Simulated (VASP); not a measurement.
# Ni: single point with PBE

Crystal: Ni.

```xyz
1
Lattice="0.0000 1.8589 1.8589 1.8589 0.0000 1.8589 1.8589 1.8589 0.0000" Properties=species:S:1:pos:R:3 pbc="T T T"
Ni    0.0000    0.0000    0.0000
```

- Program: VASP 6.6.1
- Task: single point
- Functional: PBE
- Potentials or basis: VASP PAW PBE potentials, release 64 (Ni)
- Cutoff: 520 eV
- k mesh: 24 × 24 × 24
- Occupations: gaussian, width 0.15 eV
- Spin: no spin polarisation

| Item | Value |
| --- | --- |
| Pressure | -22.6 GPa |
| Band gap on the k mesh | zero (band 5 reaches 7.14 eV, above the bottom of band 6 at 6.40 eV) |

Levels at points of the mesh, in eV from the Fermi level:
```tsv
k point	band 2	band 3	band 4	band 5	band 6	band 7	band 8	band 9
(0.00, 0.00, 0.00)	-1.45	-1.45	-1.45	-0.60	-0.60	22.40	25.10	25.10
(0.50, 0.00, 0.00)	-1.48	-1.48	-0.02	-0.02	0.17	5.00	20.98	22.15
(0.50, 0.50, 0.00)	-2.88	-0.03	0.12	0.12	2.55	8.15	13.55	13.55
```

Wall time 38 s on 1 thread of AMD EPYC 9R45 96-Core Processor (Zen 5) (shared host), peak memory 0.14 GiB.

Caveat: the run has no spin polarisation. Spin polarisation is off, so any magnetic state and its effect on volume and gap are missing.
